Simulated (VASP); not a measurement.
# SiO2 (I-42d) in VASP: further runs

Runs on SiO2. Level: r2SCAN. Tasks: single point.

Program: VASP 6.6.1. These are calculated values, not measurements. Logs are shortened: lines on timing, memory, paths and dates and some standing lists are left out, and cuts for length are marked.

## Step 1: The cell of the first run

The structure is tetragonal, space group I-42d (No. 122). The conventional cell has a = 3.695 Å, b = 3.695 Å, c = 7.861 Å, α = 90.00°, β = 90.00°, γ = 90.00°. Si (site symmetry -4) has 4 O at 1.60 Å within 2.1 Å. Within 2.1 Å of O (site symmetry 2) lie 2 Si at 1.60 Å.

## Step 2: Single point, r2SCAN

POSCAR reads:

```
SiO2
1.0
   -1.8473978050      1.8473978050      3.9305161564
    1.8473978050     -1.8473978050      3.9305161564
    1.8473978050      1.8473978050     -3.9305161564
Si O
2 4
Direct
    0.0000000000      0.0000000000      0.0000000000
    0.7500000000      0.2500000000      0.5000000000
    0.3750000000      0.3576698202      0.4826698202
    1.1076698202      0.6250000000      0.9826698202
    0.6423301798      0.1250000000      0.0173301798
    0.8750000000     -0.1076698202      0.5173301798
```

INCAR.step1 reads:

```
SYSTEM = SiO2
ALGO = Normal ; EDIFF = 1E-4
ENCUT = 520 ; GGA = PE
ISMEAR = 0 ; LASPH = .True.
LCHARG = .False. ; LREAL = .False.
LWAVE = .True. ; NBANDS = 25
NELM = 80 ; PREC = Accurate
SIGMA = 0.02
```

INCAR.step2 reads:

```
SYSTEM = SiO2
ALGO = Normal ; EDIFF = 1E-6
ENCUT = 520 ; ISIF = 2
ISMEAR = 0 ; ISTART = 1
LASPH = .True. ; LCHARG = .True.
LELF = .True. ; LMIXTAU = .True.
LREAL = .False. ; LVHAR = .True.
LWAVE = .False. ; METAGGA = R2SCAN
NBANDS = 25 ; NELM = 80
PREC = Accurate ; SIGMA = 0.02
```

KPOINTS reads:

```
k-points
0
Gamma
  8 8 8
  0 0 0
```

Potentials or basis: VASP PAW PBE potentials, release 64 (Si, O).

The run is started by

```bash
cat potpaw_PBE.64/Si/POTCAR potpaw_PBE.64/O/POTCAR > POTCAR
cp INCAR.step1 INCAR
mpirun -np 1 vasp_std > vasp.out
cp INCAR.step2 INCAR
mpirun -np 1 vasp_std > vasp.out
```

OUTCAR:

```text
SYSTEM = SiO2
   EDIFF = 1E-6
   ENCUT = 520
   ISIF = 2
   ISMEAR = 0
   ISTART = 1
   LASPH = .True.
   LREAL = .False.
   METAGGA = R2SCAN
   NELM = 80
   PREC = Accurate

 ion  position               nearest neighbor table
   1  0.000  0.000  0.000-   3 1.60   4 1.60   5 1.60   6 1.60   2 2.70   2 2.70   2 2.70   2 2.70

   2  0.750  0.250  0.500-   3 1.60   4 1.60   5 1.60   6 1.60   1 2.70   1 2.70   1 2.70   1 2.70

   3  0.375  0.358  0.483-   1 1.60   2 1.60
   4  0.108  0.625  0.983-   1 1.60   2 1.60
   5  0.642  0.125  0.017-   1 1.60   2 1.60
   6  0.875  0.892  0.517-   1 1.60   2 1.60

  LATTYP: Found a body centered tetragonal cell.
 ALAT       =     3.6947956100
 C/A-ratio  =     2.1275959870

  Lattice vectors:

 A1 = (  -1.8473978050,   1.8473978050,   3.9305161564)
 A2 = (   1.8473978050,  -1.8473978050,   3.9305161564)
 A3 = (   1.8473978050,   1.8473978050,  -3.9305161564)

Analysis of symmetry for initial positions (statically):
=====================================================================
 Subroutine PRICEL returns:
 Original cell was already a primitive cell.

 Routine SETGRP: Setting up the symmetry group for a
 body centered tetragonal supercell.

 Subroutine GETGRP returns: Found  8 space group operations
 (whereof  4 operations were pure point group operations)
 out of a pool of 16 trial point group operations.

The static configuration has the point symmetry S_4 .
 The point group associated with its full space group is D_2d.

Analysis of symmetry for dynamics (positions and initial velocities):
=====================================================================
 Subroutine PRICEL returns:
 Original cell was already a primitive cell.

 Routine SETGRP: Setting up the symmetry group for a
 body centered tetragonal supercell.

 Subroutine GETGRP returns: Found  8 space group operations
 (whereof  4 operations were pure point group operations)
 out of a pool of 16 trial point group operations.

The dynamic configuration has the point symmetry S_4 .
 The point group associated with its full space group is D_2d.

 Subroutine INISYM returns: Found  8 space group operations
 (whereof  4 operations are pure point group operations),
 and found     1 'primitive' translations

----------------------------------------------------------------------------------------

                                     Primitive cell

  volume of cell :      53.6575

  direct lattice vectors                    reciprocal lattice vectors
    -1.847397805  1.847397805  3.930516156     0.000000000  0.270650966  0.127209756
     1.847397805 -1.847397805  3.930516156     0.270650966  0.000000000  0.127209756
     1.847397805  1.847397805 -3.930516156     0.270650966  0.270650966  0.000000000

  length of vectors
     4.719609577  4.719609577  4.719609577     0.299055626  0.299055626  0.382758266

  position of ions in fractional coordinates (direct lattice)
     0.000000000  0.000000000  0.000000000
     0.750000000  0.250000000  0.500000000
     0.375000000  0.357669820  0.482669820
     0.107669820  0.625000000  0.982669820
     0.642330180  0.125000000  0.017330180
     0.875000000  0.892330180  0.517330180

  ion indices of the primitive-cell ions
   primitive index   ion index
                 1           1
                 2           2
                 3           3
                 4           4
                 5           5
                 6           6

----------------------------------------------------------------------------------------

 KPOINTS: k-points

Automatic generation of k-mesh.
 Grid dimensions read from file:
 generate k-points for:    8    8    8

 Generating k-lattice:

  Cartesian coordinates                     Fractional coordinates (reciprocal lattice)
     0.000000000  0.033831371  0.015901219     0.125000000  0.000000000 -0.000000000
     0.033831371  0.000000000  0.015901219     0.000000000  0.125000000 -0.000000000
     0.033831371  0.033831371  0.000000000     0.000000000  0.000000000  0.125000000

  Length of vectors
     0.037381953  0.037381953  0.047844783

  Shift w.r.t. Gamma in fractional coordinates (k-lattice)
     0.000000000  0.000000000  0.000000000

 Subroutine IBZKPT returns following result:
 ===========================================

 Found     59 irreducible k-points:

 Following reciprocal coordinates:
            Coordinates               Weight
  0.000000  0.000000  0.000000      1.000000
  0.125000 -0.000000  0.000000      8.000000
  0.250000 -0.000000  0.000000      8.000000
  0.375000  0.000000  0.000000      8.000000
  0.500000 -0.000000  0.000000      4.000000
  0.125000  0.125000  0.000000      8.000000
[... 16 lines left out ...]
  0.250000  0.125000  0.125000     16.000000
  0.375000  0.125000  0.125000      8.000000
 [... further k-points ...]
   k-points           NKPTS =     59   k-points in BZ     NKDIM =     59   number of bands    NBANDS=     25
   number of dos      NEDOS =    301   number of ions     NIONS =      6
   total plane-waves  NPLWV =  46656
   dimension x,y,z NGX =    36 NGY =   36 NGZ =   36
   dimension x,y,z NGXF=    72 NGYF=   72 NGZF=   72
   ions per type =               2   4
   NGX,Y,Z   is equivalent  to a cutoff of  12.68, 12.68, 12.68 a.u.
   NGXF,Y,Z  is equivalent  to a cutoff of  25.36, 25.36, 25.36 a.u.
 SYSTEM =  SiO2
   PREC   = accura    normal or accurate (medium, high low for compatibility)
   ISTART =      1    job   : 0-new  1-cont  2-samecut
   ICHARG =      0    charge: 1-file 2-atom 10-const
   ISPIN  =      1    spin polarized calculation?
   LNONCOLLINEAR =      F non collinear calculations
   LSORBIT =      F    spin-orbit coupling
   LASPH  =      T    aspherical Exc in radial PAW
   ENCUT  =  520.0 eV  38.22 Ry    6.18 a.u.   8.78  8.78  8.78*2*pi/ulx,y,z
   NELM   =     80;   NELMIN=  2; NELMDL=  0     # of ELM steps
   EDIFF  = 0.1E-05   stopping-criterion for ELM
   LREAL  =      F    real-space projection
   EDIFFG = 0.1E-04   stopping-criterion for IOM
   NSW    =      0    number of steps for IOM
   IBRION =     -1    ionic relax: 0-MD 1-quasi-New 2-CG
   NFREE  =      0    steps in history (QN), initial steepest desc. (CG)
   ISIF   =      2    stress and relaxation
   ISYM   =      2    0-nonsym 1-usesym 2-fastsym
   POTIM  = 0.5000    time-step for ionic-motion
   TEBEG  =    0.0;   TEEND  =   0.0 temperature during run
   PSTRESS=    0.0 pullay stress
   NELECT =      32.0000    total number of electrons
   NUPDOWN=      -1.0000    fix difference up-down
   EMIN   =  10.00;   EMAX   =-10.00  energy-range for DOS
   EFERMI =   0.00;   METHOD = LEGACY
   ISMEAR =     0;   SIGMA  =   0.02  broadening in eV -4-tet -1-fermi 0-gaus
   EFERMI_NEDOS =   21; number of points for ismear=-14 and -15
   IALGO  =     38    algorithm
   IMIX   =      4    mixing-type and parameters
     AMIX     =   0.40;   BMIX     =  1.00
     AMIX_MAG =   1.60;   BMIX_MAG =  1.00
  volume/ion in A,a.u.               =       8.94        60.35
  Fermi-wavevector in a.u.,A,eV,Ry     =   1.377996  2.604035 25.835742  1.898873
  Thomas-Fermi vector in A             =   2.503098
   LORBIT       =      0    0 simple, 1 ext, 2 COOP (PROOUT), +10 PAW based schemes
   METAGGA = R2SCAN    functional components
   LHFCALC =     F    Hartree Fock is set to
   AEXX    =    0.0000 exact exchange contribution
   IVDW    =     0    specifies the selected vdW correction
   LEPSILON=     F    determine dielectric tensor
   LRPA    =     F    only Hartree local field effects (RPA)
 non-spin polarized calculation
 Gauss-broadening in eV      SIGMA  =   0.02
  energy-cutoff  :      520.00
  volume of cell :       53.66
 maximum number of plane-waves:      1464
   NGX = 17   NGY = 17   NGZ = 17

 number of electron      32.0000004 magnetization

 Free energy of the ion-electron system (eV)
  ---------------------------------------------------
  ext. energy  EPLUGINS =         0.00000000
  ---------------------------------------------------
  free energy    TOTEN  =       -57.44690387 eV

  energy without entropy =      -57.44690387  energy(sigma->0) =      -57.44690387

 E-fermi :   4.2134     XC(G=0): -11.8637

 val. band max:        4.1123052864   @ k =   0.5000   0.5000   0.0000
 cond. band min:      11.6330559408   @ k =   0.0000   0.0000   0.0000
 fundamental gap:      7.5207506543
 Fermi energy:         4.2133543274

 k-point     1 :       0.0000    0.0000    0.0000
  band No.  band energies     occupation
      1     -17.3843      2.00000
      2     -14.6933      2.00000
      3     -14.1059      2.00000
      4     -14.1059      2.00000
      5      -4.3262      2.00000
      6      -1.2002      2.00000
[... 17 lines left out ...]
     24      20.6912      0.00000
     25      21.0905      0.00000

 k-point     2 :       0.1250   -0.0000    0.0000
  band No.  band energies     occupation
      1     -17.2838      2.00000
      2     -14.7185      2.00000
      3     -14.1929      2.00000
      4     -14.1437      2.00000
      5      -4.2109      2.00000
      6      -1.4265      2.00000
[... 17 lines left out ...]
     24      20.6998      0.00000
     25      21.0732      0.00000

 k-point     3 :       0.2500   -0.0000    0.0000
  band No.  band energies     occupation
      1     -16.9995      2.00000
      2     -14.8171      2.00000
      3     -14.4161      2.00000
      4     -14.2307      2.00000
      5      -3.9115      2.00000
      6      -1.6644      2.00000
[... 552 lines left out ...]
 k-point    23 :       0.2500    0.1250    0.1250
  band No.  band energies     occupation
      1     -16.3375      2.00000
      2     -15.0624      2.00000
      3     -14.6212      2.00000
      4     -14.5275      2.00000
      5      -3.7177      2.00000
      6      -2.5561      2.00000
[... 17 lines left out ...]
     24      20.4552      0.00000
     25      21.5629      0.00000

 k-point    24 :       0.3750    0.1250    0.1250
  band No.  band energies     occupation
      1     -16.0924      2.00000
      2     -15.2746      2.00000
      3     -14.6568      2.00000
      4     -14.5521      2.00000
      5      -3.6359      2.00000
      6      -2.5455      2.00000
[... 17 lines left out ...]
     24      19.9910      0.00000
     25      21.8412      0.00000

 [... further k-points ...]

------------------------ aborting loop because EDIFF is reached ----------------------------------------

  FORCE on cell =-STRESS in cart. coord.  units (eV):
  Direction    XX          YY          ZZ          XY          YZ          ZX
  --------------------------------------------------------------------------------------
  -------------------------------------------------------------------------------------
  Total       10.2474629     10.2474629     10.4676604      0.0000000      0.0000000      0.0000000
  in kB      305.9824455    305.9824455    312.5573997      0.0000000      0.0000000      0.0000000
  external PRESSURE =     308.1740969 kB  Pullay stress =       0.0000000 kB

 VOLUME and BASIS-vectors are now :
 -----------------------------------------------------------------------------
  energy-cutoff  :      520.00
  volume of cell :       53.66
      direct lattice vectors                 reciprocal lattice vectors
    -1.847397805  1.847397805  3.930516156     0.000000000  0.270650966  0.127209756
     1.847397805 -1.847397805  3.930516156     0.270650966  0.000000000  0.127209756
     1.847397805  1.847397805 -3.930516156     0.270650966  0.270650966  0.000000000

 POSITION                                       TOTAL-FORCE (eV/Angst)
 -----------------------------------------------------------------------------------
      0.00000      0.00000      0.00000         0.000000     -0.000000      0.000000
      0.00000      1.84740      1.96526         0.000000     -0.000000     -0.000000
      0.85967      0.92370      0.98263         0.043107     -0.000000     -0.000000
      2.77110      0.85967     -0.98263         0.000000      0.043107     -0.000000
     -0.92370      0.98773      2.94789         0.000000     -0.043107      0.000000
      0.98773      0.92370      4.91315        -0.043107     -0.000000      0.000000
 -----------------------------------------------------------------------------------
    total drift:                                0.000030      0.000030     -0.000000

  FREE ENERGIE OF THE ION-ELECTRON SYSTEM (eV)
  ---------------------------------------------------
  free  energy   TOTEN  =       -57.4469038737 eV

  energy  without entropy=      -57.4469038737  energy(sigma->0) =      -57.44690387
```

Wall time 3 min (1 thread of Intel Xeon Platinum 8488C (Sapphire Rapids), shared host); peak memory 0.24 GiB.

What came out:

```yaml
Free_energy: -57.4469 eV
Pressure: 30.8 GPa
Largest_force: 0.043 eV/Å
Band_gap_on_the_k_mesh: 7.52 eV (least direct gap 7.86 eV)
```

Forces on the atoms (eV/Å):
```
Si   0.000  0.000  0.000
Si   0.000  0.000  0.000
O    0.043  0.000  0.000
O    0.000  0.043  0.000
O    0.000 -0.043  0.000
O   -0.043  0.000  0.000
```

Caveat: the cell stands under pressure; the PAW data sets were made with another functional, which shifts forces and pressure a little.

## Step 3: Single point, r2SCAN

This run uses another cell than the first one, of 10.24 Å³/atom.

POSCAR reads:

```
SiO2
1.0
   -2.0036312056      2.0036312056      3.8276724112
    2.0036312056     -2.0036312056      3.8276724112
    2.0036312056      2.0036312056     -3.8276724112
Si O
2 4
Direct
    0.0000000000      0.0000000000      0.0000000000
    0.7500000000      0.2500000000      0.5000000000
    0.3750000000      0.3282102921      0.4532102921
    1.0782102921      0.6250000000      0.9532102921
    0.6717897079      0.1250000000      0.0467897079
    0.8750000000     -0.0782102921      0.5467897079
```

INCAR.step1 reads:

```
SYSTEM = SiO2
PREC = Accurate
ENCUT = 520
ISMEAR = 0
SIGMA = 0.02
LREAL = .False.
LASPH = .True.
NELM = 100
NBANDS = 25
GGA = PE
ALGO = Normal
EDIFF = 1E-4
LWAVE = .True.
LCHARG = .False.
```

INCAR.step2 reads:

```
SYSTEM = SiO2
PREC = Accurate
ENCUT = 520
EDIFF = 1E-6
ISMEAR = 0
SIGMA = 0.02
LREAL = .False.
LASPH = .True.
NELM = 100
ALGO = Normal
ISIF = 2
LWAVE = .False.
LCHARG = .False.
METAGGA = R2SCAN
LMIXTAU = .True.
NBANDS = 25
ISTART = 1
```

KPOINTS reads:

```
regular mesh
0
Gamma
  8 8 8
  0 0 0
```

Potentials or basis: VASP PAW PBE potentials, release 64 (Si, O).

The run is started by

```bash
cat potpaw_PBE.64/Si/POTCAR potpaw_PBE.64/O/POTCAR > POTCAR
cp INCAR.step1 INCAR
mpirun -np 1 vasp_std > vasp.out
cp INCAR.step2 INCAR
mpirun -np 1 vasp_std > vasp.out
```

Run time: 3.2 min. Hardware: 1 thread of Intel Xeon Platinum 8488C (Sapphire Rapids), shared host; peak memory 0.25 GiB.

The run converged. Its results:

* Free energy: -58.5025 eV
* Pressure: 15.6 GPa
* Largest force: 0.030 eV/Å
* Band gap on the k mesh: 7.35 eV (least direct gap 7.75 eV)

Forces on the atoms (eV/Å):
```
Si   0.000  0.000  0.000
Si   0.000  0.000  0.000
O    0.030  0.000  0.000
O    0.000  0.030  0.000
O    0.000 -0.030  0.000
O   -0.030  0.000  0.000
```

Stress tensor (GPa, compression positive):
```
15.48  0.00  0.00
 0.00 15.48  0.00
 0.00  0.00 15.87
```

Levels at points of the mesh, in eV from the valence-band top:
| k point | band 14 | band 15 | band 16 | band 17 | band 18 | band 19 |
| --- | --- | --- | --- | --- | --- | --- |
| (0.00, 0.00, 0.00) | -0.88 | -0.40 | -0.40 | 7.35 | 8.39 | 11.05 |
| (0.50, 0.00, 0.00) | -1.12 | -0.24 | -0.18 | 10.16 | 10.62 | 10.76 |
| (0.50, 0.50, 0.00) | -0.35 | -0.13 | -0.13 | 11.45 | 11.45 | 11.94 |
| (0.50, 0.50, 0.50) | -1.60 | -0.06 | -0.06 | 8.66 | 8.66 | 10.23 |

Caveat: the cell stands under pressure; the PAW data sets were made with another functional, which shifts forces and pressure a little. A k mesh can miss the band edges.

## Step 4: Single point, r2SCAN

This run uses another cell than the first one, of 10.24 Å³/atom.

POSCAR is that of step 3.

INCAR.step1 reads:

```
  PREC = Accurate
  ENCUT = 520
  ISMEAR = 0
  SIGMA = 0.02
  LREAL = False
  LASPH = True
  NELM = 60
  NBANDS = 25
  GGA = PE
  ALGO = Normal
  EDIFF = 1E-4
  LWAVE = True
  LCHARG = False
```

INCAR.step2 reads:

```
  PREC = Accurate
  ENCUT = 520
  EDIFF = 1E-6
  ISMEAR = 0
  SIGMA = 0.02
  LREAL = False
  LASPH = True
  NELM = 60
  ALGO = Normal
  ISIF = 2
  LWAVE = False
  LCHARG = True
  METAGGA = R2SCAN
  LMIXTAU = True
  LELF = True
  LVHAR = True
  NBANDS = 25
  ISTART = 1
```

KPOINTS reads:

```
regular mesh
0
Gamma
  8 8 8
```

The run is started by

```bash
cat potpaw_PBE.64/Si/POTCAR potpaw_PBE.64/O/POTCAR > POTCAR
cp INCAR.step1 INCAR
mpirun -np 1 vasp_std > vasp.out
cp INCAR.step2 INCAR
mpirun -np 1 vasp_std > vasp.out
```

It took 3.1 min on 1 thread of Intel Xeon Platinum 8488C (Sapphire Rapids), shared host; peak memory 0.24 GiB.

Results (log left out):

| Quantity | Value |
| --- | --- |
| Free energy | -58.5025 eV |
| Pressure | 15.6 GPa |
| Largest force | 0.030 eV/Å |
| Band gap on the k mesh | 7.35 eV (least direct gap 7.75 eV) |

Forces on the atoms (eV/Å):
```
Si   0.000  0.000  0.000
Si   0.000  0.000  0.000
O    0.030  0.000  0.000
O    0.000  0.030  0.000
O    0.000 -0.030  0.000
O   -0.030  0.000  0.000
```

Stress tensor (GPa, compression positive):
```
15.48  0.00  0.00
 0.00 15.48  0.00
 0.00  0.00 15.87
```

Levels at points of the mesh, in eV from the valence-band top:
```csv
k point,band 14,band 15,band 16,band 17,band 18,band 19
"(0.00, 0.00, 0.00)",-0.88,-0.40,-0.40,7.35,8.39,11.05
"(0.50, 0.00, 0.00)",-1.12,-0.24,-0.18,10.16,10.62,10.76
"(0.50, 0.50, 0.00)",-0.35,-0.13,-0.13,11.45,11.45,11.94
"(0.50, 0.50, 0.50)",-1.60,-0.06,-0.06,8.66,8.66,10.23
```

Caveat: the cell stands under pressure; the PAW data sets were made with another functional, which shifts forces and pressure a little.
